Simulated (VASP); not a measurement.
Input of a VASP 6.6.1 run:

Contents of INCAR:

```
SYSTEM = Li5O3
ALGO     = Normal         ! electronic algorithm
EDIFF    = 1E-6           ! SCF threshold, eV
EDIFFG   = -0.04          ! ionic threshold
ENCUT    = 600            ! plane-wave cutoff, eV
GGA      = PE             ! functional
IBRION   = 2              ! ionic algorithm
ISIF     = 3              ! what is computed and relaxed
ISMEAR   = 0              ! smearing method
ISPIN    = 2              ! spin polarisation
KPAR     = 2            
LASPH    = .True.         ! aspherical terms in the spheres
LCHARG   = .False.        ! write CHGCAR
LORBIT   = 11             ! projections on sites
LREAL    = Auto         
LWAVE    = .False.        ! write WAVECAR
MAGMOM   = 0 0 0 0 0 0 0 0 0 0 1 1 1 1 1 1 ! initial moments
NELM     = 150            ! most SCF steps
NSW      = 90             ! ionic steps
PREC     = Accurate       ! precision mode
SIGMA    = 0.1            ! smearing width, eV
```

The input KPOINTS:

```
k-points
0
Gamma
  2 2 2
  0 0 0
```

The input POSCAR:

```
Li5O3
1.0
    7.8563435600      0.0000000000      0.0000000000
    0.0000000000      7.8563435600      0.0000000000
    0.0000000000      0.0000000000      7.8331410200
Li O
10 6
Direct
    0.0000000000      0.5000000000      0.2500000000
    0.3339710300      0.4233375700      0.0808071200
    0.0766624300      0.1660289700      0.4191928800
    0.6660289700      0.5766624300      0.0808071200
    0.9233375700      0.8339710300      0.4191928800
    0.5000000000      0.0000000000      0.7500000000
    0.4233375700      0.6660289700      0.9191928800
    0.1660289700      0.9233375700      0.5808071200
    0.5766624300      0.3339710300      0.9191928800
    0.8339710300      0.0766624300      0.5808071200
    0.1548886100      0.3451113900      0.2500000000
    0.8451113900      0.6548886100      0.2500000000
    0.3451113900      0.8451113900      0.7500000000
    0.6548886100      0.1548886100      0.7500000000
    0.5000000000      0.5000000000      0.0000000000
    0.0000000000      0.0000000000      0.5000000000
```

Potentials or basis: VASP PAW PBE potentials, release 64 (Li_sv, O).

Command:

```console
$ cat potpaw_PBE.64/Li_sv/POTCAR potpaw_PBE.64/O/POTCAR > POTCAR
$ mpirun -np 4 vasp_std > vasp.out
```

(1) Predict the relaxed volume.

(2) Predict the band gap on the k mesh.

Results:

(1) 29.99 Å³/atom.

(2) 0.02 eV (least direct gap 0.02 eV).

Caveat: the cutoff is under 1.25 times the usual one of these potentials, so pressure, stress and relaxed cells hold a basis-set (Pulay) error; the smearing spreads over this small gap.

Time and hardware: the PBE cell relaxation behind this (16 atoms in its input) needed 20 min of wall time on 4 MPI ranks of AMD EPYC 9R45 (Zen 5). The host was shared with other jobs, which can slow a run.
